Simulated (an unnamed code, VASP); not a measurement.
## SiGe4 in VASP and in the unnamed code

```
Si Ge
1.0
    -3.69194    3.69194    1.75608
     3.69194   -3.69194    1.75608
     3.69194    3.69194   -1.75608
Si Ge
1 4
Direct
  0.00000 0.00000 0.00000
  0.77245 0.50001 0.27245
  0.50001 0.22755 0.72756
  0.49999 0.77245 0.27244
  0.22755 0.49999 0.72755
```

Alike in both runs: functional PBE; k mesh 10 × 10 × 10; occupations gaussian, width 0.1 eV; no spin polarisation.

The unnamed code relaxed the structure, and its values are those at the end. VASP's run is a single point on that final structure, the one shown.

|  | VASP | unnamed code |
| --- | --- | --- |
| version | VASP 6.6.1 | unnamed code |
| potentials or method | VASP PAW PBE potentials, release 64 (Si, Ge_d) | scalar-relativistic, plane waves, PAW |
| plane-wave cutoff (eV) | 520 | 420 |
| valence electrons in the cell | 60 | 60 |

```tsv
	VASP	unnamed code	unnamed code less VASP
gap on the k mesh at the Fermi level (eV)	none	none	-
pressure (GPa)	0.1	0.0	-0.13
```

A gap of «none» marks a metal or a gap that the smearing closes. The functional is the same, so the differences come from potentials, cutoffs and numerics.

How long it took:

|  | VASP | unnamed code |
| --- | --- | --- |
| wall time | not given | 7.1 min |
| run on | 1 core | 1 thread |
| processor | Intel Xeon 6975P-C (Granite Rapids) | Intel Xeon at 2.7 GHz |
| launch command | `mpirun -np 1 vasp_std > vasp.out` | `dft run input.yaml --threads 1 --pin off --max-ram 2560MiB --backend cpu --events-out ev --progress --plain --runs-dir out` |

Each time is that of a single run on a host shared with other jobs, which can slow it. The unnamed code's time covers its whole relaxation, of 17 steps. The unnamed code was a development build. These times show the scale of the cost.
